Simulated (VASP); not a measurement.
Runs of VASP 6.6.1 on InP. The structure is that of space group F-43m (No. 216), or close to it. The cells are those of the table. 

```csv
level,spin,cell,k mesh,cutoff (eV),smearing,grid for exact exchange (PRECFOCK),share of exact exchange,gap on the mesh (eV),pressure (GPa)
r2SCAN0,"non-collinear, zero start, SOC","a = 4.144 Å, angles 60.0°, 2 atoms",4 × 4 × 4,520,fermi-dirac 0.05 eV,Normal,0.25,-,0.3
PBE,off,"a = 4.144 Å, angles 60.0°, 2 atoms",4 × 4 × 4,500,gaussian 0.01 eV,-,-,0.70,3.5
r2SCANh,off,"a = 4.226 Å, angles 60.0°, 2 atoms",4 × 4 × 4,520,fermi-dirac 0.05 eV,Normal,0.1,1.33,-2.8
PBE,off,"a = 4.144 Å, angles 60.0°, 2 atoms",8 × 8 × 8,500,fermi-dirac 0.02 eV,-,-,0.71,3.3
r2SCANh,off,"a = 4.199 Å, angles 60.0°, 2 atoms",4 × 4 × 4,520,fermi-dirac 0.05 eV,Normal,0.1,1.45,(a)
PBEsol+D3(BJ),off,"a = 4.118 Å, angles 60.0°, 2 atoms",8 × 8 × 8,500,fermi-dirac 0.05 eV,-,-,(b),0.0
r2SCANh,off,"a = 4.144 Å, angles 60.0°, 2 atoms",5 × 5 × 5,520,fermi-dirac 0.05 eV,Normal,0.1,1.67,1.0
```

Problem. Fill in the values left out.

Solution. (a) -1.6; (b) 0.72.

Caveats: some runs use coarse meshes; spin-orbit coupling is left out, which moves the levels of the heavy elements (at least some runs); the PAW data sets were made with another functional, which shifts forces and pressure a little (at least some runs); semilocal functionals underestimate gaps, and a narrow one can read as zero (at least some runs); the cell stands under pressure (at least some runs).

A k mesh can miss the band edges, and rows without SOC leave out spin-orbit coupling on In.

Wall time of the runs with 2 atoms in the input: PBEsol+D3(BJ) single point, 15 s; PBE single point (2 runs), 7.8 to 26 s each; r2SCANh single point (3 runs), 6.6 to 17 min each; r2SCAN0 single point with spin-orbit coupling, 51 min. They ran on one MPI rank of various AMD EPYC and Intel Xeon processors. Launch command of the longest: `mpirun -np 1 vasp_ncl > vasp.out`. This isn't a like-for-like benchmark. The hosts were shared with other jobs.
